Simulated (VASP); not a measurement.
Here is a VASP 6.6.1 calculation.

The input POSCAR:

```
In3As
1.0
    4.6716810000      0.0000000000      0.0000000000
    0.0000000000      4.6716810000      0.0000000000
    0.0000000000      0.0000000000      4.6716810000
In As
3 1
Direct
    0.5000000000      0.5000000000      0.0000000000
    0.5000000000      0.0000000000      0.5000000000
    0.0000000000      0.5000000000      0.5000000000
    0.0000000000      0.0000000000      0.0000000000
```

Contents of INCAR.step1:

```
SYSTEM = In3As
PREC = Accurate
ENCUT = 560
ISMEAR = -1
SIGMA = 0.01
LREAL = .False.
LASPH = .True.
NELM = 120
NBANDS = 35
GGA = PE
ALGO = Normal
EDIFF = 1E-5
LWAVE = .True.
LCHARG = .False.
GGA_COMPAT = .False.
```

Contents of INCAR.step2:

```
SYSTEM = In3As
PREC = Accurate
ENCUT = 560
EDIFF = 1E-6
ISMEAR = -1
SIGMA = 0.01
LREAL = .False.
LASPH = .True.
NELM = 120
ALGO = Normal
ISIF = 2
LWAVE = .False.
LCHARG = .False.
METAGGA = R2SCAN
LMIXTAU = .True.
NBANDS = 35
ISTART = 1
GGA_COMPAT = .False.
```

Contents of KPOINTS:

```
regular mesh
0
Gamma
  5 5 5
  0 0 0
```

Potentials or basis: VASP PAW PBE potentials, release 64 (In_d, As_d).

Launch:

```console
$ cat potpaw_PBE.64/In_d/POTCAR potpaw_PBE.64/As_d/POTCAR > POTCAR
$ cp INCAR.step1 INCAR
$ mpirun -np 1 vasp_std > vasp.out
$ cp INCAR.step2 INCAR
$ mpirun -np 1 vasp_std > vasp.out
```

What does it give for the band gap on the k mesh?

Zero (bands 27 and 28 overlap by 2.30 eV).

Estimate the pressure.

-0.4 GPa.

Caveat: the PAW data sets were made with another functional, which shifts forces and pressure a little; spin-orbit coupling is left out, which moves the levels of the heavy elements.

Cost: the r2SCAN single point behind this (4 atoms in its input) took 95 s (wall time) on one MPI rank of AMD EPYC 9R45 (Zen 5). The host was shared with other jobs, which can slow a run.
